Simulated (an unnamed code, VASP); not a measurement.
# Two plane-wave programs on InPd

The input INCAR:

```
SYSTEM = InPd
ALGO = Fast ; EDIFF = 1E-6
ENCUT = 520 ; GGA = PE
ISIF = 2 ; ISMEAR = 0
LASPH = .TRUE. ; LCHARG = .FALSE.
LREAL = .FALSE. ; LWAVE = .FALSE.
NBANDS = 18 ; NELM = 100
PREC = Accurate ; SIGMA = 0.15
```

File KPOINTS:

```
k-points
0
G
  14 14 14
  0 0 0
```

POSCAR

```
InPd
1.0
    3.4209478219      0.0000000000      0.0000000000
    0.0000000000      3.4209478219      0.0000000000
    0.0000000000      0.0000000000      3.0738951443
In Pd
1 1
Direct
   -0.0269202079      0.0000000000      0.0000000000
    0.5290445821      0.5000000000      0.5000000000
```

Input for the unnamed code:

```yaml
crystal:
  lattice:
    - [3.4209478219, 0.0, 0.0]
    - [0.0, 3.4209478219, 0.0]
    - [0.0, 0.0, 3.0738951443]
  atoms:
    - { symbol: In, position: [-0.0269202079, 0.0, 0.0] }
    - { symbol: Pd, position: [0.5290445821, 0.5, 0.5] }
basis:
  ecutwfc: 420
kpoints:
  mp_grid: { grid: [14, 14, 14] }
hamiltonian:
  xc: pbe
scf:
  occupations: { method: gaussian, width: 0.15 }
output:
  forces: true
  stress: true
  eigenvalues: true
  write_density: true
  write_potential: true
  elf: true
  volumetric_format: npy
```

Change from the starting cell: mode 4 frozen in at -0.096 Å, strain +e along z and -e/2 along x and y -0.0700.

Alike in both runs: task single point; functional PBE; k mesh 14 × 14 × 14; occupations gaussian, width 0.15 eV; no spin polarisation.

|  | VASP | unnamed code |
| --- | --- | --- |
| version | VASP 6.6.1 | unnamed code |
| potentials or method | VASP PAW PBE potentials, release 64 (In_d, Pd) | scalar-relativistic, plane waves, PAW |
| plane-wave cutoff (eV) | 520 | 420 |
| valence electrons in the cell | 23 | 31 |

The unnamed code gave:

- gap on the k mesh at the Fermi level (eV): none
- pressure (GPa): 2.4
- traceless stress, the component that is largest in VASP (GPa): 3.00
- rms of the force components (eV/Å): 0.416

Question: Estimate VASP's values.

Answer: gap on the k mesh at the Fermi level (eV): none; pressure (GPa): 2.4; traceless stress, the component that is largest in VASP (GPa): 3.00; rms of the force components (eV/Å): 0.421.

Atom by atom the forces differ by 0.006 eV/Å (rms over components). A gap of «none» marks a metal or a gap that the smearing closes. VASP's potentials hold 23 valence electrons a cell and the unnamed code's 31, so a difference there can come from the potentials and not from the codes.

Run times:

- unnamed code: 23 s of wall time on 1 thread of an Intel Xeon 6975P-C (Granite Rapids), started by `dft run input.yaml --threads 1 --pin off --max-ram 2048MiB --backend cpu --events-out ev --progress --plain --runs-dir out`.

Each run was timed once on a host shared with other jobs, which can slow it. A run may also have computed things that aren't shown. The unnamed code was a development build.
